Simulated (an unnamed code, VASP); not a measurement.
## Two plane-wave programs on MgO

```
CELL_PARAMETERS angstrom
0.00000 2.05933 2.05933
2.05933 0.00000 2.05933
2.05933 2.05933 0.00000
ATOMIC_POSITIONS crystal
Mg 0.00000 0.00000 0.00000
O 0.50000 0.50000 0.50000
```

Alike in both runs: task single point; functional LDA; k mesh 10 × 10 × 10; occupations gaussian, width 0.02 eV; no spin polarisation.

|  | VASP | unnamed code |
| --- | --- | --- |
| version | VASP 6.6.1 | unnamed code |
| potentials or method | VASP PAW LDA potentials, release 64 (Mg_sv, O) | scalar-relativistic, plane waves, PAW |
| plane-wave cutoff (eV) | 840 | 420 |
| valence electrons in the cell | 16 | 16 |

The unnamed code gave:

| Item | Value |
| --- | --- |
| gap on the k mesh at the Fermi level (eV) | 5.34 |
| least direct gap on the mesh (eV) | 5.34 |
| pressure (GPa) | 5.6 |

**Question.** What did VASP give for the same quantities?

**Answer.** gap on the k mesh at the Fermi level (eV): 5.35; least direct gap on the mesh (eV): 5.35; pressure (GPa): 6.1.

The unnamed code warns that its potentials were made for another functional, while VASP's fit it. LDA's correlation is that of Perdew and Zunger in VASP and of Perdew and Wang (1992) in the unnamed code.

Run times:

- unnamed code: 0.21 s of wall time on 4 threads of an Intel Xeon 6975P-C (Granite Rapids), started by `dft run input.yaml --threads 4 --pin off --max-ram 10240MiB --backend cpu --events-out ev --progress --plain --runs-dir out`.

Each run was timed once on a host shared with other jobs, which can slow it. A run may also have computed things that aren't shown. The unnamed code was a development build. These times show the scale of the cost.
